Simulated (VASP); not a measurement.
# CuW (Pm-3m) in VASP: single point with r2SCAN

Aim: the single point of CuW with r2SCAN.

Program: VASP 6.6.1. These are calculated values, not measurements. Logs are shortened: lines on timing, memory, paths and dates and some standing lists are left out, and cuts for length are marked.

## (1) The cell of the first run

The structure is cubic, space group Pm-3m (No. 221). The conventional cell has a = 3.088 Å, b = 3.088 Å, c = 3.088 Å, α = 90.00°, β = 90.00°, γ = 90.00°. Within 3.5 Å of W (site symmetry m-3m) lie 8 Cu at 2.67 Å and 6 W at 3.09 Å. Within 3.5 Å of Cu (site symmetry m-3m) lie 8 W at 2.67 Å and 6 Cu at 3.09 Å.

## (2) Single point, r2SCAN

POSCAR

```
CuW
1.0
    3.0879040000      0.0000000000      0.0000000000
    0.0000000000      3.0879040000      0.0000000000
    0.0000000000      0.0000000000      3.0879040000
W Cu
1 1
Direct
    0.5000000000      0.5000000000      0.5000000000
    0.0000000000      0.0000000000      0.0000000000
```

INCAR.step1

```
PREC = Accurate
ENCUT = 660
ISMEAR = -1
SIGMA = 0.1
LREAL = F
LASPH = T
NELM = 120
NBANDS = 20
GGA = PE
ALGO = Normal
EDIFF = 1E-5
LWAVE = T
LCHARG = F
GGA_COMPAT = F
```

INCAR.step2

```
PREC = Accurate
ENCUT = 660
EDIFF = 1E-6
ISMEAR = -1
SIGMA = 0.1
LREAL = F
LASPH = T
NELM = 120
ALGO = Normal
ISIF = 2
LWAVE = F
LCHARG = F
METAGGA = R2SCAN
LMIXTAU = T
NBANDS = 20
ISTART = 1
GGA_COMPAT = F
```

KPOINTS

```
regular mesh
0
Gamma
  11 11 11
```

Potentials or basis: VASP PAW PBE potentials, release 64 (W_sv, Cu).

The run is started by

```sh
cat potpaw_PBE.64/W_sv/POTCAR potpaw_PBE.64/Cu/POTCAR > POTCAR
cp INCAR.step1 INCAR
mpirun -np 1 vasp_std > vasp.out
cp INCAR.step2 INCAR
mpirun -np 1 vasp_std > vasp.out
```

OUTCAR:

```text
PREC = Accurate
   ENCUT = 660
   EDIFF = 1E-6
   ISMEAR = -1
   LREAL = F
   LASPH = T
   NELM = 120
   ISIF = 2
   METAGGA = R2SCAN
   ISTART = 1

 ion  position               nearest neighbor table
   1  0.500  0.500  0.500-   2 2.67   2 2.67   2 2.67   2 2.67   2 2.67   2 2.67   2 2.67   2 2.67

   2  0.000  0.000  0.000-   1 2.67   1 2.67   1 2.67   1 2.67   1 2.67   1 2.67   1 2.67   1 2.67

  LATTYP: Found a simple cubic cell.
 ALAT       =     3.0879040000

  Lattice vectors:

 A1 = (   3.0879040000,   0.0000000000,   0.0000000000)
 A2 = (   0.0000000000,   3.0879040000,   0.0000000000)
 A3 = (   0.0000000000,   0.0000000000,   3.0879040000)

Analysis of symmetry for initial positions (statically):
=====================================================================
 Subroutine PRICEL returns:
 Original cell was already a primitive cell.

 Routine SETGRP: Setting up the symmetry group for a
 simple cubic supercell.

 Subroutine GETGRP returns: Found 48 space group operations
 (whereof 48 operations were pure point group operations)
 out of a pool of 48 trial point group operations.

The static configuration has the point symmetry O_h .

Analysis of symmetry for dynamics (positions and initial velocities):
=====================================================================
 Subroutine PRICEL returns:
 Original cell was already a primitive cell.

 Routine SETGRP: Setting up the symmetry group for a
 simple cubic supercell.

 Subroutine GETGRP returns: Found 48 space group operations
 (whereof 48 operations were pure point group operations)
 out of a pool of 48 trial point group operations.

The dynamic configuration has the point symmetry O_h .

 Subroutine INISYM returns: Found 48 space group operations
 (whereof 48 operations are pure point group operations),
 and found     1 'primitive' translations

----------------------------------------------------------------------------------------

                                     Primitive cell

  volume of cell :      29.4436

  direct lattice vectors                    reciprocal lattice vectors
     3.087904000  0.000000000  0.000000000     0.323844265  0.000000000  0.000000000
     0.000000000  3.087904000  0.000000000     0.000000000  0.323844265  0.000000000
     0.000000000  0.000000000  3.087904000     0.000000000  0.000000000  0.323844265

  length of vectors
     3.087904000  3.087904000  3.087904000     0.323844265  0.323844265  0.323844265

  position of ions in fractional coordinates (direct lattice)
     0.500000000  0.500000000  0.500000000
[... 77 lines left out ...]
   NELM   =    120;   NELMIN=  2; NELMDL=  0     # of ELM steps
   EDIFF  = 0.1E-05   stopping-criterion for ELM
   LREAL  =      F    real-space projection
   EDIFFG = 0.1E-04   stopping-criterion for IOM
   NSW    =      0    number of steps for IOM
   IBRION =     -1    ionic relax: 0-MD 1-quasi-New 2-CG
   NFREE  =      0    steps in history (QN), initial steepest desc. (CG)
   ISIF   =      2    stress and relaxation
   ISYM   =      2    0-nonsym 1-usesym 2-fastsym
   POTIM  = 0.5000    time-step for ionic-motion
   TEBEG  =    0.0;   TEEND  =   0.0 temperature during run
   PSTRESS=    0.0 pullay stress
   NELECT =      25.0000    total number of electrons
   NUPDOWN=      -1.0000    fix difference up-down
   EMIN   =  10.00;   EMAX   =-10.00  energy-range for DOS
   EFERMI =   0.00;   METHOD = LEGACY
   ISMEAR =    -1;   SIGMA  =   0.10  broadening in eV -4-tet -1-fermi 0-gaus
   EFERMI_NEDOS =   21; number of points for ismear=-14 and -15
   IALGO  =     38    algorithm
   IMIX   =      4    mixing-type and parameters
     AMIX     =   0.40;   BMIX     =  1.00
     AMIX_MAG =   1.60;   BMIX_MAG =  1.00
  volume/ion in A,a.u.               =      14.72        99.35
  Fermi-wavevector in a.u.,A,eV,Ry     =   1.550212  2.929476 32.696932  2.403157
  Thomas-Fermi vector in A             =   2.654908
   LORBIT       =      0    0 simple, 1 ext, 2 COOP (PROOUT), +10 PAW based schemes
   METAGGA = R2SCAN    functional components
   LHFCALC =     F    Hartree Fock is set to
   AEXX    =    0.0000 exact exchange contribution
   IVDW    =     0    specifies the selected vdW correction
   LEPSILON=     F    determine dielectric tensor
   LRPA    =     F    only Hartree local field effects (RPA)
 non-spin polarized calculation
  energy-cutoff  :      660.00
  volume of cell :       29.44
 maximum number of plane-waves:      1153
 NGX is ok and might be reduce to    28

 number of electron      25.0000014 magnetization

 Free energy of the ion-electron system (eV)
  ---------------------------------------------------
  ext. energy  EPLUGINS =         0.00000000
  ---------------------------------------------------
  free energy    TOTEN  =       -60.78519769 eV

  energy without entropy =      -60.72067003  energy(sigma->0) =      -60.75293386

 E-fermi :   8.7849     XC(G=0): -14.1355

 val. band max:        8.7796265552   @ k =   0.3636   0.1818   0.0000
 cond. band min:       8.8008659631   @ k =   0.2727   0.1818   0.0909
 fundamental gap:      0.0212394079
 Fermi energy:         8.7849053111

 k-point     1 :       0.0000    0.0000    0.0000
  band No.  band energies     occupation
      1     -67.3668      2.00000
      2     -30.7182      2.00000
      3     -30.7182      2.00000
      4     -30.7182      2.00000
      5      -0.8108      2.00000
      6       3.5843      2.00000
[... 541 lines left out ...]
     19      22.8879      0.00000
     20      25.7839      0.00000

 [... further k-points ...]

------------------------ aborting loop because EDIFF is reached ----------------------------------------

  FORCE on cell =-STRESS in cart. coord.  units (eV):
  Direction    XX          YY          ZZ          XY          YZ          ZX
  --------------------------------------------------------------------------------------
  -------------------------------------------------------------------------------------
  Total       -2.8508454     -2.8508454     -2.8508454      0.0000000     -0.0000000      0.0000000
  in kB     -155.1289616   -155.1289616   -155.1289616      0.0000000     -0.0000000      0.0000000
  external PRESSURE =    -155.1289616 kB  Pullay stress =       0.0000000 kB

 VOLUME and BASIS-vectors are now :
 -----------------------------------------------------------------------------
  energy-cutoff  :      660.00
  volume of cell :       29.44
      direct lattice vectors                 reciprocal lattice vectors
     3.087904000  0.000000000  0.000000000     0.323844265  0.000000000  0.000000000
     0.000000000  3.087904000  0.000000000     0.000000000  0.323844265  0.000000000
     0.000000000  0.000000000  3.087904000     0.000000000  0.000000000  0.323844265

 POSITION                                       TOTAL-FORCE (eV/Angst)
 -----------------------------------------------------------------------------------
      1.54395      1.54395      1.54395         0.000000      0.000000      0.000000
      0.00000      0.00000      0.00000         0.000000      0.000000      0.000000
 -----------------------------------------------------------------------------------
    total drift:                                0.000000      0.000000      0.000000

  FREE ENERGIE OF THE ION-ELECTRON SYSTEM (eV)
  ---------------------------------------------------
  free  energy   TOTEN  =       -60.7851976939 eV

  energy  without entropy=      -60.7206700292  energy(sigma->0) =      -60.75293386
```

OUTCAR.step1:

```text
PREC = Accurate
   ENCUT = 660
   ISMEAR = -1
   LREAL = F
   LASPH = T
   NELM = 120
[... 772 lines left out ...]
 -----------------------------------------------------------------------------------
      1.54395      1.54395      1.54395         0.000000      0.000000      0.000000
      0.00000      0.00000      0.00000         0.000000      0.000000      0.000000
 -----------------------------------------------------------------------------------
    total drift:                               -0.000000      0.000000      0.000000

  FREE ENERGIE OF THE ION-ELECTRON SYSTEM (eV)
  ---------------------------------------------------
  free  energy   TOTEN  =       -15.4207696504 eV

  energy  without entropy=      -15.3506798141  energy(sigma->0) =      -15.38572473
```

OSZICAR.step1:

```text
N       E                     dE             d eps       ncg     rms          rms(c)
DAV:   1     0.218290843086E+03    0.21829E+03   -0.15772E+04  2432   0.212E+03
DAV:   2    -0.727227790578E+01   -0.22556E+03   -0.21796E+03  2324   0.442E+02
DAV:   3    -0.175499925356E+02   -0.10278E+02   -0.99036E+01  2584   0.975E+01
DAV:   4    -0.177482282953E+02   -0.19824E+00   -0.19757E+00  2732   0.132E+01
DAV:   5    -0.177521922451E+02   -0.39639E-02   -0.39638E-02  2824   0.184E+00    0.198E+01
DAV:   6    -0.188828711867E+02   -0.11307E+01   -0.47938E+01  2472   0.156E+02    0.123E+01
DAV:   7    -0.154857519813E+02    0.33971E+01   -0.75829E+00  2536   0.668E+01    0.315E+00
DAV:   8    -0.155025859753E+02   -0.16834E-01   -0.99878E-01  3516   0.186E+01    0.248E+00
DAV:   9    -0.154347747374E+02    0.67811E-01   -0.62283E-01  2752   0.187E+01    0.922E-01
DAV:  10    -0.154323914828E+02    0.23833E-02   -0.22270E-02  2644   0.161E+00    0.820E-01
DAV:  11    -0.154212081710E+02    0.11183E-01   -0.22225E-02  3004   0.375E+00    0.184E-01
DAV:  12    -0.154208420562E+02    0.36611E-03   -0.17939E-03  3520   0.649E-01    0.820E-02
DAV:  13    -0.154207734525E+02    0.68604E-04   -0.20203E-04  3388   0.317E-01    0.390E-02
DAV:  14    -0.154207696504E+02    0.38021E-05   -0.10442E-05  1372   0.759E-02
   1 F= -.15420770E+02 E0= -.15385725E+02  d E =-.700898E-01
```

Wall time 2.3 min (1 thread of Intel Xeon 8481C, shared host); peak memory 0.2 GiB.

What came out:

```yaml
Free_energy: -60.7852 eV
Pressure: -15.5 GPa
Band_gap_on_the_k_mesh: zero (an odd number of electrons rules out a gap without spin polarisation)
```

Caveat: the cell stands under tension; the PAW data sets were made with another functional, which shifts forces and pressure a little; spin-orbit coupling is left out, which moves the levels of the heavy elements.

The gap in the log of VASP goes by the Fermi energy; the results here count the filled bands.